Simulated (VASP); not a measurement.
Input of a VASP 6.6.1 run:

INCAR

```
PREC = Accurate
ENCUT = 500
EDIFF = 1E-6
ISMEAR = -1
SIGMA = 0.05
LREAL = False
LASPH = True
NELM = 120
ALGO = Normal
ISIF = 2
LWAVE = False
LCHARG = False
GGA = RP
IVDW = 12
NBANDS = 50
GGA_COMPAT = False
```

Contents of KPOINTS:

```
Automatic mesh
0
Gamma
  3 7 6
```

POSCAR

```
GeSe
1.0
   10.9319899672      0.0000000000      0.0000000000
    0.0000000000      3.8702689226      0.0000000000
    0.0000000000      0.0000000000      4.4376381887
Se Ge
4 4
Direct
    0.1480000000      0.2500000000      0.5030000000
    0.6480000000      0.2500000000      0.9970000000
    0.3520000000      0.7500000000      0.0030000000
    0.8520000000      0.7500000000      0.4970000000
    0.8790000000      0.2500000000      0.1060000000
    0.3790000000      0.2500000000      0.3940000000
    0.6210000000      0.7500000000      0.6060000000
    0.1210000000      0.7500000000      0.8940000000
```

Potentials or basis: VASP PAW PBE potentials, release 64 (Se, Ge_d).

Command:

```console
$ cat potpaw_PBE.64/Se/POTCAR potpaw_PBE.64/Ge_d/POTCAR > POTCAR
$ mpirun -np 1 vasp_std > vasp.out
```

Task: Estimate the dispersion energy per atom.

Result: -1.434 eV.

Task: Estimate the band gap on the k mesh.

Result: 0.75 eV (least direct gap 0.83 eV).

Stress tensor (GPa, compression positive):
```
-3.69  0.00  0.00
 0.00 -3.98  0.00
 0.00  0.00 -4.13
```

Caveat: the cell stands under tension; the dispersion term is far too large for a dense solid, which distorts pressure and volume; the PAW data sets were made with another functional, which shifts forces and pressure a little. A k mesh can miss the band edges.

Time and hardware: the RPBE+D3(BJ) single point behind this (8 atoms in its input) took 4.2 min of wall time on one MPI rank of virtual AMD Turin. The host was shared with other jobs, which can slow a run.
